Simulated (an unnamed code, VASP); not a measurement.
One calculation of Al, two programs

```xyz
2
Lattice="2.6594 0.0000 0.0000 -1.3297 2.3031 0.0000 0.0000 0.0000 4.3081" Properties=species:S:1:pos:R:3 pbc="T T T"
Al    0.0000    1.5354    1.0770
Al    1.3297    0.7677    3.2311
```

Alike in both runs: task relaxation of cell and atoms; functional PBE; k mesh 18 × 18 × 10; occupations fermi-dirac, width 0.03 eV; no spin polarisation.

|  | VASP | unnamed code |
| --- | --- | --- |
| version | VASP 6.6.1 | unnamed code |
| potentials or method | VASP PAW PBE potentials, release 64 (Al) | PAW with the unnamed code's default frozen-core files, scalar-relativistic |
| plane-wave cutoff (eV) | 600 | 420 |
| valence electrons in the cell | 6 | 6 |

The unnamed code gave:

| Property | Result |
| --- | --- |
| relaxed volume (Å³/atom) | 16.64 |
| relaxed cell length with the largest relative difference (Å) | 4.659 |

Task: What did VASP give for the same quantities?

Result: Relaxed volume (Å³/atom): 16.63; relaxed cell length with the largest relative difference (Å): 4.660.

Noted on VASP's run: the volume moved by over 15 %.

Run times:

|  | VASP | unnamed code |
| --- | --- | --- |
| wall time | not given | 15 s |
| run on | 1 core | 1 thread |
| processor | Intel Xeon Platinum 8259CL (Skylake/Cascade Lake) | Intel Xeon Platinum 8488C (Sapphire Rapids) |
| launch command | `mpirun -np 1 vasp_std > vasp.out` | `dft run input.yaml --threads 1 --pin off --max-ram 2048MiB --backend cpu --events-out ev --progress --plain --runs-dir out` |

Each run was timed once on a shared host, so it is rough. The unnamed code's time covers its whole relaxation, of 8 steps. The unnamed code was a development build.
